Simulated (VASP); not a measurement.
# PbO2 (P6/mmm) in VASP: single point with r2SCAN

Aim: the single point of PbO2 with r2SCAN.

All numbers are computed with VASP 6.6.1; they aren't measurements. Logs are shortened: lines on timing, memory, paths and dates and some standing lists are left out, and cuts for length are marked.

## (1) The cell of the first run

Symmetry: P6/mmm, No. 191, hexagonal system. Conventional cell: a = 3.703 Å, b = 3.703 Å, c = 3.176 Å, α = 90.00°, β = 90.00°, γ = 120.00°. Pb (site symmetry 6/mmm) has 12 O at 2.66 Å and 2 Pb at 3.18 Å within 3.5 Å. O (site symmetry -6m2) has 3 O at 2.14 Å and 6 Pb at 2.66 Å within 2.8 Å.

## (2) Single point, r2SCAN

Input file POSCAR:

```
PbO2
1.0
    3.7029446418      0.0000000000      0.0000000000
   -1.8514723209      3.2068441286      0.0000000000
    0.0000000000      0.0000000000      3.1758737226
Pb O
1 2
Direct
    0.0000000000      0.0000000000      0.0000000000
    0.3333333333      0.6666666667      0.5000000000
    0.6666666667      0.3333333333      0.5000000000
```

Input file INCAR.step1:

```
  ALGO = Normal
  EDIFF = 1E-5
  ENCUT = 660
  GGA = PE
  GGA_COMPAT = F
  ISMEAR = -1
  LASPH = T
  LCHARG = F
  LREAL = F
  LWAVE = T
  NBANDS = 20
  NELM = 120
  PREC = Accurate
  SIGMA = 0.02
```

Input file INCAR.step2:

```
  ALGO = Normal
  EDIFF = 1E-6
  ENCUT = 660
  GGA_COMPAT = F
  ISIF = 2
  ISMEAR = -1
  ISTART = 1
  LASPH = T
  LCHARG = T
  LELF = T
  LMIXTAU = T
  LREAL = F
  LVHAR = T
  LWAVE = F
  METAGGA = R2SCAN
  NBANDS = 20
  NELM = 120
  PREC = Accurate
  SIGMA = 0.02
```

Input file KPOINTS:

```
k-points
0
Gamma
  5 5 4
```

Potentials or basis: VASP PAW PBE potentials, release 64 (Pb_d, O).

Started as:

```
$ cat potpaw_PBE.64/Pb_d/POTCAR potpaw_PBE.64/O/POTCAR > POTCAR
$ cp INCAR.step1 INCAR
$ mpirun -np 1 vasp_std > vasp.out
$ cp INCAR.step2 INCAR
$ mpirun -np 1 vasp_std > vasp.out
```

OUTCAR:

```text
EDIFF = 1E-6
   ENCUT = 660
   ISIF = 2
   ISMEAR = -1
   ISTART = 1
   LASPH = T
   LREAL = F
   METAGGA = R2SCAN
   NELM = 120
   PREC = Accurate

 ion  position               nearest neighbor table
   1  0.000  0.000  0.000-   2 2.66   3 2.66   2 2.66   3 2.66   2 2.66   2 2.66   3 2.66   3 2.66
                             3 2.66   3 2.66   2 2.66   2 2.66
   2  0.333  0.667  0.500-   1 2.66   1 2.66   1 2.66   1 2.66   1 2.66   1 2.66
   3  0.667  0.333  0.500-   1 2.66   1 2.66   1 2.66   1 2.66   1 2.66   1 2.66

  LATTYP: Found a hexagonal cell.
 ALAT       =     3.7029446418
 C/A-ratio  =     0.8576616800

  Lattice vectors:

 A1 = (   3.7029446418,   0.0000000000,   0.0000000000)
 A2 = (  -1.8514723209,   3.2068441286,   0.0000000000)
 A3 = (   0.0000000000,   0.0000000000,   3.1758737226)

Analysis of symmetry for initial positions (statically):
=====================================================================
 Subroutine PRICEL returns:
 Original cell was already a primitive cell.

 Routine SETGRP: Setting up the symmetry group for a
 hexagonal supercell.

 Subroutine GETGRP returns: Found 24 space group operations
 (whereof 24 operations were pure point group operations)
 out of a pool of 24 trial point group operations.

The static configuration has the point symmetry D_6h.

Analysis of symmetry for dynamics (positions and initial velocities):
=====================================================================
 Subroutine PRICEL returns:
 Original cell was already a primitive cell.

 Routine SETGRP: Setting up the symmetry group for a
 hexagonal supercell.

 Subroutine GETGRP returns: Found 24 space group operations
 (whereof 24 operations were pure point group operations)
 out of a pool of 24 trial point group operations.

The dynamic configuration has the point symmetry D_6h.

 Subroutine INISYM returns: Found 24 space group operations
 (whereof 24 operations are pure point group operations),
 and found     1 'primitive' translations

----------------------------------------------------------------------------------------

                                     Primitive cell

  volume of cell :      37.7128

[... 72 lines left out ...]
   ISTART =      1    job   : 0-new  1-cont  2-samecut
   ICHARG =      0    charge: 1-file 2-atom 10-const
   ISPIN  =      1    spin polarized calculation?
   LNONCOLLINEAR =      F non collinear calculations
   LSORBIT =      F    spin-orbit coupling
   LASPH  =      T    aspherical Exc in radial PAW
   ENCUT  =  660.0 eV  48.51 Ry    6.96 a.u.   7.76  7.76  6.65*2*pi/ulx,y,z
   NELM   =    120;   NELMIN=  2; NELMDL=  0     # of ELM steps
   EDIFF  = 0.1E-05   stopping-criterion for ELM
   LREAL  =      F    real-space projection
   EDIFFG = 0.1E-04   stopping-criterion for IOM
   NSW    =      0    number of steps for IOM
   IBRION =     -1    ionic relax: 0-MD 1-quasi-New 2-CG
   NFREE  =      0    steps in history (QN), initial steepest desc. (CG)
   ISIF   =      2    stress and relaxation
   ISYM   =      2    0-nonsym 1-usesym 2-fastsym
   POTIM  = 0.5000    time-step for ionic-motion
   TEBEG  =    0.0;   TEEND  =   0.0 temperature during run
   PSTRESS=    0.0 pullay stress
   NELECT =      26.0000    total number of electrons
   NUPDOWN=      -1.0000    fix difference up-down
   EMIN   =  10.00;   EMAX   =-10.00  energy-range for DOS
   EFERMI =   0.00;   METHOD = LEGACY
   ISMEAR =    -1;   SIGMA  =   0.02  broadening in eV -4-tet -1-fermi 0-gaus
   EFERMI_NEDOS =   21; number of points for ismear=-14 and -15
   IALGO  =     38    algorithm
   IMIX   =      4    mixing-type and parameters
     AMIX     =   0.40;   BMIX     =  1.00
     AMIX_MAG =   1.60;   BMIX_MAG =  1.00
  volume/ion in A,a.u.               =      12.57        84.83
  Fermi-wavevector in a.u.,A,eV,Ry     =   1.446227  2.732973 28.457578  2.091573
  Thomas-Fermi vector in A             =   2.564320
   LORBIT       =      0    0 simple, 1 ext, 2 COOP (PROOUT), +10 PAW based schemes
   METAGGA = R2SCAN    functional components
   LHFCALC =     F    Hartree Fock is set to
   AEXX    =    0.0000 exact exchange contribution
   IVDW    =     0    specifies the selected vdW correction
   LEPSILON=     F    determine dielectric tensor
   LRPA    =     F    only Hartree local field effects (RPA)
 non-spin polarized calculation
  energy-cutoff  :      660.00
  volume of cell :       37.71
 maximum number of plane-waves:      1460
 NGX is ok and might be reduce to    32

 number of electron      25.9999995 magnetization

 Free energy of the ion-electron system (eV)
  ---------------------------------------------------
  ext. energy  EPLUGINS =         0.00000000
  ---------------------------------------------------
  free energy    TOTEN  =       -67.95404641 eV

  energy without entropy =      -67.95202885  energy(sigma->0) =      -67.95303763

 E-fermi :   6.6611     XC(G=0): -12.3993

 val. band max:        6.6589202509   @ k =   0.2000  -0.0000   0.5000
 cond. band min:       6.9163993891   @ k =   0.4000  -0.0000   0.0000
 fundamental gap:      0.2574791382
 Fermi energy:         6.6611352087

 k-point     1 :       0.0000    0.0000    0.0000
  band No.  band energies     occupation
      1     -13.9178      2.00000
      2     -10.1453      2.00000
      3      -9.7719      2.00000
      4      -9.7719      2.00000
      5      -9.7313      2.00000
      6      -9.5766      2.00000
[... 334 lines left out ...]
     19      24.5621      0.00000
     20      25.6604      0.00000

------------------------ aborting loop because EDIFF is reached ----------------------------------------

  FORCE on cell =-STRESS in cart. coord.  units (eV):
  Direction    XX          YY          ZZ          XY          YZ          ZX
  --------------------------------------------------------------------------------------
  -------------------------------------------------------------------------------------
  Total        2.4290130      2.4290130      2.3987607      0.0000000      0.0000000      0.0000000
  in kB      103.1934469    103.1934469    101.9082204      0.0000000      0.0000000      0.0000000
  external PRESSURE =     102.7650381 kB  Pullay stress =       0.0000000 kB

 VOLUME and BASIS-vectors are now :
 -----------------------------------------------------------------------------
  energy-cutoff  :      660.00
  volume of cell :       37.71
      direct lattice vectors                 reciprocal lattice vectors
     3.702944642  0.000000000  0.000000000     0.270055347  0.155916527  0.000000000
    -1.851472321  3.206844129  0.000000000     0.000000000  0.311833055  0.000000000
     0.000000000  0.000000000  3.175873723     0.000000000  0.000000000  0.314873980

 POSITION                                       TOTAL-FORCE (eV/Angst)
 -----------------------------------------------------------------------------------
      0.00000      0.00000      0.00000        -0.000000      0.000000      0.000000
     -0.00000      2.13790      1.58794         0.000000      0.000000      0.000000
      1.85147      1.06895      1.58794        -0.000000      0.000000      0.000000
 -----------------------------------------------------------------------------------
    total drift:                                0.000000     -0.000000      0.000000

  FREE ENERGIE OF THE ION-ELECTRON SYSTEM (eV)
  ---------------------------------------------------
  free  energy   TOTEN  =       -67.9540464112 eV

  energy  without entropy=      -67.9520288473  energy(sigma->0) =      -67.95303763
```

OUTCAR.step1:

```text
EDIFF = 1E-5
   ENCUT = 660
   GGA = PE
   ISMEAR = -1
   LASPH = T
[... 559 lines left out ...]
      0.00000      0.00000      0.00000         0.000000      0.000000      0.000000
     -0.00000      2.13790      1.58794        -0.000000      0.000000      0.000000
      1.85147      1.06895      1.58794         0.000000      0.000000      0.000000
 -----------------------------------------------------------------------------------
    total drift:                                0.000000     -0.000000      0.000000

  FREE ENERGIE OF THE ION-ELECTRON SYSTEM (eV)
  ---------------------------------------------------
  free  energy   TOTEN  =       -13.1715744480 eV

  energy  without entropy=      -13.1693392662  energy(sigma->0) =      -13.17045686
```

Run time: 1.8 min. Hardware: 1 thread of Intel Xeon 8481C, shared host; peak memory 0.18 GiB.

What came out:

```yaml
Free_energy: -67.9540 eV
Pressure: 10.3 GPa
Band_gap_on_the_k_mesh: zero (bands 13 and 14 overlap by 1.27 eV)
```

Levels at points of the mesh, in eV from the Fermi level:
```tsv
k point	band 10	band 11	band 12	band 13	band 14	band 15	band 16	band 17
(0.00, 0.00, 0.00)	-4.13	-3.64	-1.46	-1.46	-0.68	8.78	8.78	10.29
(0.00, 0.00, 0.50)	-4.17	-1.67	-0.37	-0.37	0.82	2.13	8.14	8.14
```

Caveat: the k points lie up to 0.49 Å⁻¹ apart, too coarse for converged energies and pressures of a metal; the PAW data sets were made with another functional, which shifts forces and pressure a little; spin-orbit coupling is left out, which moves the levels of the heavy elements.

The gap in the log of VASP goes by the Fermi energy; the results here count the filled bands.